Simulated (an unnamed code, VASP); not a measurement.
Bi: VASP beside the unnamed code

File INCAR:

```
SYSTEM = Bi
PREC = Accurate
ENCUT = 500
EDIFF = 1E-6
ISMEAR = 0
SIGMA = 0.2
LREAL = .False.
LASPH = .True.
NELM = 300
ALGO = All
ISIF = 2
LWAVE = .False.
LCHARG = .False.
GGA = PE
NBANDS = 70
GGA_COMPAT = .False.
ISEARCH = 1
KPAR = 4
```

File KPOINTS:

```
regular mesh
0
Gamma
  4 4 4
  0 0 0
```

POSCAR

```
Bi
1.0
    6.5486262071      0.0000000000      0.0000000000
    0.0000000000      6.5486262071      0.0000000000
    0.0000000000      0.0000000000      6.5486262071
Bi
8
Direct
    0.2500000000      0.2500000000      0.2500000000
    0.2500000000      0.2500000000      0.7500000000
    0.2500000000      0.7500000000      0.2500000000
    0.2500000000      0.7500000000      0.7500000000
    0.7500000000      0.2500000000      0.2500000000
    0.7500000000      0.2500000000      0.7500000000
    0.7500000000      0.7500000000      0.2500000000
    0.7500000000      0.7500000000      0.7500000000
```

Input for the unnamed code:

```yaml
crystal:
  lattice:
    - [6.5486262071, 0.0, 0.0]
    - [0.0, 6.5486262071, 0.0]
    - [0.0, 0.0, 6.5486262071]
  atoms:
    - { symbol: Bi, position: [0.25, 0.25, 0.25] }
    - { symbol: Bi, position: [0.25, 0.25, 0.75] }
    - { symbol: Bi, position: [0.25, 0.75, 0.25] }
    - { symbol: Bi, position: [0.25, 0.75, 0.75] }
    - { symbol: Bi, position: [0.75, 0.25, 0.25] }
    - { symbol: Bi, position: [0.75, 0.25, 0.75] }
    - { symbol: Bi, position: [0.75, 0.75, 0.25] }
    - { symbol: Bi, position: [0.75, 0.75, 0.75] }
basis:
  ecutwfc: 420
kpoints:
  mp_grid: { grid: [4, 4, 4] }
hamiltonian:
  xc: pbe
scf:
  occupations: { method: gaussian, width: 0.2 }
  lower_state_search: "off"
output:
  forces: true
  stress: true
  eigenvalues: true
```

Alike in both runs: task single point; functional PBE; k mesh 4 × 4 × 4; occupations gaussian, width 0.2 eV; no spin polarisation.

|  | VASP | unnamed code |
| --- | --- | --- |
| version | VASP 6.6.1 | unnamed code |
| potentials or method | VASP PAW PBE potentials, release 64 (Bi_d) | scalar-relativistic, plane waves, PAW |
| plane-wave cutoff (eV) | 500 | 420 |
| valence electrons in the cell | 120 | 120 |

```tsv
	VASP	unnamed code	unnamed code less VASP
gap on the k mesh at the Fermi level (eV)	none	none	-
pressure (GPa)	0.0	0.0	+0.03
```

A gap of «none» marks a metal or a gap that the smearing closes. With one functional, cell and mesh, what is left measures potentials, basis and numerics.

Neither program's run includes spin-orbit coupling. Noted on VASP's run: too few bands were computed for a metal, which touches its energy and stress.

Run times:

|  | VASP | unnamed code |
| --- | --- | --- |
| wall time | not given | 26 s |
| run on | 4 cores (one MPI rank each) | 1 thread |
| processor | Intel Xeon 6975P-C (Granite Rapids) | Intel Xeon at 2.5 GHz (Skylake/Cascade Lake) |
| launch command | `mpirun -np 4 vasp_std > vasp.out` | `dft run input.yaml --threads 1 --pin off --max-ram 2560MiB --backend cpu --events-out ev --progress --plain --runs-dir out` |

Each time is that of a single run on a host shared with other jobs, which can slow it. A run may also have computed things that aren't shown. The unnamed code was a development build.
